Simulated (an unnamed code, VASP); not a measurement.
# Two plane-wave programs on MoSe

```
Mo Se
1.0
     0.00000    2.99960    2.99960
     2.99960    0.00000    2.99960
     2.99960    2.99960    0.00000
Mo Se
1 1
Cartesian
  0.0000 0.0000 0.0000
  1.4998 1.4998 1.4998
```

Alike in both runs: functional PBE; k mesh 12 × 12 × 12; occupations gaussian, width 0.1 eV; no spin polarisation; Hubbard terms Mo d U = 4.38 eV.

The unnamed code relaxed the structure, and its values are those at the end. VASP's run is a single point on that final structure, the one shown.

```csv
,VASP,unnamed code
version,VASP 6.6.1,unnamed code
potentials or method,"VASP PAW PBE potentials, release 64 (Mo_sv, Se)","scalar-relativistic, plane waves, PAW"
plane-wave cutoff (eV),520,420
valence electrons in the cell,20,30
```

The unnamed code gave:

- gap on the k mesh at the Fermi level (eV): 1.00
- least direct gap on the mesh (eV): 1.03
- pressure (GPa): 0.0

What did VASP give for the same quantities?

gap on the k mesh at the Fermi level (eV): 0.08; least direct gap on the mesh (eV): 0.08; pressure (GPa): -1.3.

The programs project onto different local orbitals, so the same U acts differently, and such runs can settle in different states. VASP's potentials hold 20 valence electrons a cell and the unnamed code's 30, so a difference there can come from the potentials and not from the codes.

Cost of the runs:

- unnamed code: 53 s of wall time on 1 thread of an Intel Xeon Platinum 8375C (Ice Lake), started by `dft run input.yaml --threads 1 --pin off --max-ram 2560MiB --backend cpu --events-out ev --progress --plain --runs-dir out`.

Each time is that of a single run on a shared host, so it is rough. The unnamed code's time covers its whole relaxation, of 5 steps. The unnamed code was a development build.
